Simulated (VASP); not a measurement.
HfO2, 3 atoms in the cell. It takes space group Fm-3m (No. 225, cubic). The conventional cell has a = 5.047 Å, b = 5.047 Å, c = 5.047 Å, α = 90.00°, β = 90.00°, γ = 90.00°. Within 2.9 Å of Hf (site symmetry m-3m) lie 8 O at 2.19 Å. Within 2.9 Å of O (site symmetry -43m) lie 4 Hf at 2.19 Å and 6 O at 2.52 Å. 

```yaml
Program: VASP 6.6.1
Task: single point
Functional: r2SCAN
Dispersion: rVV10
Potentials_or_basis: VASP PAW PBE potentials, release 64 (Hf_pv, O)
Cutoff: 660 eV
k_mesh: 8 × 8 × 8
Occupations: gaussian, width 0.02 eV
Spin: no spin polarisation
Dipole_correction: no
Further_INCAR_settings: ALGO = Normal; EDIFF = 1e-06; NBANDS = 18
```

Potentials or basis: VASP PAW PBE potentials, release 64 (Hf_pv, O).

Run with:

```sh
$ cat potpaw_PBE.64/Hf_pv/POTCAR potpaw_PBE.64/O/POTCAR > POTCAR
$ cp INCAR.step1 INCAR
$ mpirun -np 1 vasp_std > vasp.out
$ cp INCAR.step2 INCAR
$ mpirun -np 1 vasp_std > vasp.out
```

Hardware: 1 thread of Intel Xeon 8481C, on a shared host.

Problem. How long does it take, and how much memory?

Solution. Wall time 3.3 min on 1 thread of Intel Xeon 8481C, with other jobs on the host, peak memory 0.29 GiB. Counts: k points 29.
